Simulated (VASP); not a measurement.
In2BiP:

```
P In Bi
1.0
     4.46880    0.00000    0.00000
     0.00000    4.46880    0.00000
     0.00000    0.00000   12.66912
P In Bi
2 4 2
Direct
  0.50000 0.00000 0.10774
  0.00000 0.50000 0.89226
  0.50000 0.50000 0.00000
  0.00000 0.00000 0.78346
  0.50000 0.50000 0.50000
  0.00000 0.00000 0.21654
  0.50000 0.00000 0.64142
  0.00000 0.50000 0.35858
```

Base run:

| Quantity | Value |
| --- | --- |
| Program | VASP 6.6.1 |
| Functional | PBE |
| Potentials or basis | VASP PAW PBE potentials, release 64 (P, In_d, Bi_d) |
| Cutoff | 520 eV |
| k mesh | 6 × 6 × 2 |
| Occupations | fermi-dirac, width 0.02 eV |
| Spin | no spin polarisation |

Its results: band gap on the k mesh zero (filled and empty bands touch); pressure 1.5 GPa.

Problem. The run is repeated on the same cell with these changes: functional from PBE to r2SCAN. What comes out?

Solution. Band gap on the k mesh zero (filled and empty bands touch); pressure -0.1 GPa.

Caveats: spin-orbit coupling is left out, which moves the levels of the heavy elements; the PAW data sets were made with another functional, which shifts forces and pressure a little (at least some runs).

Wall-clock times with 8 atoms in the input: PBE single point, 8.8 min on one MPI rank of Intel Xeon 8259CL; r2SCAN single point, 23 min on one MPI rank of Intel Xeon (Emerald Rapids). Launch command: `mpirun -np 1 vasp_std > vasp.out`. This isn't a like-for-like benchmark. The hosts were shared, so the times are rough.
